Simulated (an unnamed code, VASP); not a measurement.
Si5Br in VASP and in the unnamed code

File INCAR:

```
SYSTEM = Si5Br
PREC     = Accurate       ! precision mode
ENCUT    = 520            ! plane-wave cutoff, eV
EDIFF    = 1E-6           ! SCF threshold, eV
ISMEAR   = 0              ! smearing method
SIGMA    = 0.03           ! smearing width, eV
LREAL    = Auto         
LASPH    = .True.         ! aspherical terms in the spheres
NELM     = 100            ! most SCF steps
ALGO     = Normal         ! electronic algorithm
ISIF     = 2              ! what is computed and relaxed
LWAVE    = .False.        ! write WAVECAR
LCHARG   = .False.        ! write CHGCAR
LDIPOL   = .True.       
IDIPOL   = 3            
DIPOL    = 0.5 0.5 0.500
GGA      = CA             ! functional
IBRION   = 2              ! ionic algorithm
NSW      = 80             ! ionic steps
EDIFFG   = -0.08          ! ionic threshold
```

Contents of KPOINTS:

```
regular mesh
0
Gamma
  3 5 1
  0 0 0
```

File POSCAR:

```
Si5Br
1.0
    7.6388262877      0.0000000000      0.0000000000
    0.0000000000      3.8194131438      0.0000000000
    0.0000000000      0.0000000000     30.3382981710
Si Br
20 4
Direct
   -0.0942553179      0.0000000000      0.2997036930
    0.5942553179      1.0000000000      0.2997036930
    0.5000000000      0.5000000000      0.3442139834
    0.0000000000      0.5000000000      0.3442139834
    0.2500000000      0.5000000000      0.3887242739
    0.7500000000      0.5000000000      0.3887242739
    0.7500000000      1.0000000000      0.4332345643
    0.2500000000      0.0000000000      0.4332345643
    0.5000000000      0.0000000000      0.4777448548
    0.0000000000      0.0000000000      0.4777448548
    0.0000000000      0.5000000000      0.5222551452
    0.5000000000      0.5000000000      0.5222551452
    0.7500000000      0.5000000000      0.5667654357
    0.2500000000      0.5000000000      0.5667654357
    0.2500000000      0.0000000000      0.6112757261
    0.7500000000      0.0000000000      0.6112757261
    0.0000000000      0.0000000000      0.6557860166
    0.5000000000      0.0000000000      0.6557860166
    0.4057446821      0.5000000000      0.7002963070
    0.0942553179      0.5000000000      0.7002963070
    0.5147273934      0.5000000000      0.7692685344
   -0.0147273934      0.5000000000      0.7692685344
    0.0147273934      0.0000000000      0.2307314656
    0.4852726066      1.0000000000      0.2307314656
```

Input for the unnamed code:

```yaml
crystal:
  lattice:
    - [7.6388262877, 0.0, 0.0]
    - [0.0, 3.8194131438, 0.0]
    - [0.0, 0.0, 30.338298171]
  atoms:
    - { symbol: Si, position: [-0.0942553179, 0.0, 0.299703693] }
    - { symbol: Si, position: [0.5942553179, 1.0, 0.299703693] }
    - { symbol: Si, position: [0.5, 0.5, 0.3442139834] }
    - { symbol: Si, position: [0.0, 0.5, 0.3442139834] }
    - { symbol: Si, position: [0.25, 0.5, 0.3887242739] }
    - { symbol: Si, position: [0.75, 0.5, 0.3887242739] }
    - { symbol: Si, position: [0.75, 1.0, 0.4332345643] }
    - { symbol: Si, position: [0.25, 0.0, 0.4332345643] }
    - { symbol: Si, position: [0.5, 0.0, 0.4777448548] }
    - { symbol: Si, position: [0.0, 0.0, 0.4777448548] }
    - { symbol: Si, position: [0.0, 0.5, 0.5222551452] }
    - { symbol: Si, position: [0.5, 0.5, 0.5222551452] }
    - { symbol: Si, position: [0.75, 0.5, 0.5667654357] }
    - { symbol: Si, position: [0.25, 0.5, 0.5667654357] }
    - { symbol: Si, position: [0.25, 0.0, 0.6112757261] }
    - { symbol: Si, position: [0.75, 0.0, 0.6112757261] }
    - { symbol: Si, position: [0.0, 0.0, 0.6557860166] }
    - { symbol: Si, position: [0.5, 0.0, 0.6557860166] }
    - { symbol: Si, position: [0.4057446821, 0.5, 0.700296307] }
    - { symbol: Si, position: [0.0942553179, 0.5, 0.700296307] }
    - { symbol: Br, position: [0.5147273934, 0.5, 0.7692685344] }
    - { symbol: Br, position: [-0.0147273934, 0.5, 0.7692685344] }
    - { symbol: Br, position: [0.0147273934, 0.0, 0.2307314656] }
    - { symbol: Br, position: [0.4852726066, 1.0, 0.2307314656] }
basis:
  ecutwfc: 420
kpoints:
  mp_grid: { grid: [3, 5, 1] }
hamiltonian:
  xc: lda
  pseudopotentials: { kind: paw, paw: { folder: soft_1 } }
scf:
  occupations: { method: gaussian, width: 0.03 }
  n_extra_bands: 14
  max_iter: 160
output:
  forces: true
  eigenvalues: true
relax:
  adjacent_minimum: "off"
  f_tol: 0.08
  max_steps: 60
efield:
  axis: 3
  dipole_correction: true
```

Alike in both runs: task relaxation of the atoms; functional LDA; k mesh 3 × 5 × 1; occupations gaussian, width 0.03 eV; no spin polarisation.

|  | VASP | unnamed code |
| --- | --- | --- |
| version | VASP 6.6.1 | unnamed code |
| potentials or method | VASP PAW LDA potentials, release 64 (Si, Br), cutoff 520 eV | scalar-relativistic, plane waves, PAW |
| valence electrons in the cell | 108 | 108 |

```csv
,VASP,unnamed code,unnamed code less VASP
"gap on the k mesh at the Fermi level, each at its own relaxed structure (eV)",0.75,0.73,-0.029
```

The unnamed code warns that its potentials were made for another functional, while VASP's fit it. LDA's correlation is that of Perdew and Zunger in VASP and of Perdew and Wang (1992) in the unnamed code.

How long it took:

|  | VASP | unnamed code |
| --- | --- | --- |
| wall time | not given | 32 s |
| run on | 1 core | 4 threads |
| processor | Intel Xeon 6975P-C (Granite Rapids) | Intel Xeon Platinum 8488C (Sapphire Rapids) |
| launch command | `mpirun -np 1 vasp_std > vasp.out` | `dft run input.yaml --threads 4 --pin off --max-ram 10240MiB --backend cpu --events-out ev --progress --plain --runs-dir out` |

Each time is that of a single run on a host shared with other jobs, which can slow it. The unnamed code's time covers its whole relaxation, of 3 steps. The unnamed code was a development build.
